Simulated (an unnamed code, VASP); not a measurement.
One calculation of Se, two programs

The input INCAR:

```
PREC     = Accurate       # precision mode
ENCUT    = 520            # plane-wave cutoff, eV
EDIFF    = 1E-6           # SCF threshold, eV
ISMEAR   = 0              # smearing method
SIGMA    = 0.15           # smearing width, eV
LREAL    = False          # projectors in reciprocal space
LASPH    = True           # aspherical terms in the spheres
NELM     = 80             # most SCF steps
ALGO     = Normal         # electronic algorithm
ISIF     = 2              # what is computed and relaxed
LWAVE    = False          # write WAVECAR
LCHARG   = True           # write CHGCAR
GGA      = PS             # functional
LELF     = True           # ELF
LVHAR    = True         
NBANDS   = 9              # bands
```

KPOINTS

```
Automatic mesh
0
Gamma
  20 20 20
```

The input POSCAR:

```
Se
1.0
   -1.7034486149      1.7034486149      1.6182761842
    1.7034486149     -1.7034486149      1.6182761842
    1.7034486149      1.7034486149     -1.6182761842
Se
1
Direct
    0.0000000000      0.0000000000      0.0000000000
```

Input for the unnamed code:

```yaml
crystal:
  lattice:
    - [-1.7034486149, 1.7034486149, 1.6182761842]
    - [1.7034486149, -1.7034486149, 1.6182761842]
    - [1.7034486149, 1.7034486149, -1.6182761842]
  atoms:
    - { symbol: Se, position: [0.0, 0.0, 0.0] }
basis:
  ecutwfc: 420
kpoints:
  mp_grid: { grid: [20, 20, 20] }
hamiltonian:
  xc: pbesol
scf:
  occupations: { method: gaussian, width: 0.15 }
output:
  forces: true
  stress: true
  eigenvalues: true
```

Change from the starting cell: strain +0.000 along x and y, -0.050 along z, atoms carried along.

Alike in both runs: task single point; functional PBEsol; k mesh 20 × 20 × 20; occupations gaussian, width 0.15 eV; no spin polarisation.

```csv
,VASP,unnamed code
version,VASP 6.6.1,unnamed code
potentials or method,"VASP PAW PBE potentials, release 64 (Se)","scalar-relativistic, plane waves, PAW"
plane-wave cutoff (eV),520,420
valence electrons in the cell,6,16
```

|  | VASP | unnamed code | unnamed code less VASP |
| --- | --- | --- | --- |
| gap on the k mesh at the Fermi level (eV) | none | none | - |
| pressure (GPa) | 2.5 | 2.4 | -0.10 |
| traceless stress, the component that is largest in VASP (GPa) | 2.67 | 2.67 | +0.003 |

VASP's potentials were made for PBE, not for PBEsol. A gap of «none» marks a metal or a gap that the smearing closes. VASP's potentials hold 6 valence electrons a cell and the unnamed code's 16, so a difference there can come from the potentials and not from the codes.

Run times:

- unnamed code: 8.3 s of wall time on 1 thread (processor not recorded), started by `dft run input.yaml --threads 1 --pin off --max-ram 1228MiB --backend cpu --events-out ev --progress --plain --runs-dir out`.

Each time is that of a single run on a shared host, so it is rough. A run may also have computed things that aren't shown. The unnamed code was a development build. These times show the scale of the cost.
